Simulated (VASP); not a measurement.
**NdAgO4: single point with PBE**

Crystal: NdAgO4.

```
CELL_PARAMETERS angstrom
2.63704 -3.00588 0.00000
2.63704 3.00588 0.00000
0.00000 0.00000 5.02978
ATOMIC_POSITIONS crystal
Nd 0.00000 0.00000 0.00000
Ag 0.50000 0.50000 0.50000
O 0.61983 0.38017 0.00000
O 0.38017 0.61983 0.00000
O 0.50000 0.00000 0.50000
O 0.00000 0.50000 0.50000
```

The cell was generated, and may not be a known phase.

```
Program                : VASP 6.6.1
Task                   : single point
Functional             : PBE
Potentials or basis    : VASP PAW PBE potentials, release 64 (Nd_3, Ag, O), 4f in core
Cutoff                 : 600 eV
k mesh                 : 4 × 4 × 4
Occupations            : gaussian, width 0.1 eV
Spin                   : no spin polarisation
Dipole correction      : no
Further INCAR settings : ALGO = Normal; EDIFF = 1e-06; NBANDS = 32
```

The pressure is 0.1 GPa, the largest force is 0.176 eV/Å and the band gap on the k mesh is zero (bands 23 and 24 overlap by 0.49 eV).

Forces on the atoms (eV/Å):
```
Nd   0.000  0.000  0.000
Ag   0.000  0.000  0.000
O    0.000 -0.176  0.000
O    0.000  0.176  0.000
O    0.000  0.000  0.000
O    0.000  0.000  0.000
```

Stress tensor (GPa, compression positive):
```
-0.15  0.00  0.00
 0.00  0.42  0.00
 0.00  0.00 -0.10
```

Levels at points of the mesh, in eV from the Fermi level:
```csv
k point,band 21,band 22,band 23,band 24,band 25,band 26
"(0.00, 0.00, 0.00)",-1.39,-1.24,-0.62,-0.25,2.81,3.44
"(0.50, 0.00, 0.00)",-0.61,-0.12,0.01,0.41,2.00,3.54
"(0.50, 0.50, 0.00)",-0.43,0.12,0.13,3.68,3.78,4.32
"(0.00, 0.00, 0.50)",-1.52,-0.77,-0.67,-0.34,3.57,3.95
"(0.50, 0.00, 0.50)",-0.81,-0.40,-0.27,0.96,2.03,3.64
"(0.50, 0.50, 0.50)",-0.23,-0.14,0.15,2.36,3.68,3.79
```

Wall time 64 s on 1 thread of Intel(R) Xeon(R) 6975P-C (Granite Rapids), with other jobs on the host, peak memory 0.23 GiB.

Caveat: the k points lie up to 0.40 Å⁻¹ apart; spin-orbit coupling is left out, which moves the levels of the heavy elements; the 4f electrons are frozen in the core, so they carry no moment and show no levels; the run has no spin polarisation. Spin polarisation is off, so any magnetic state and its effect on volume and gap are missing.
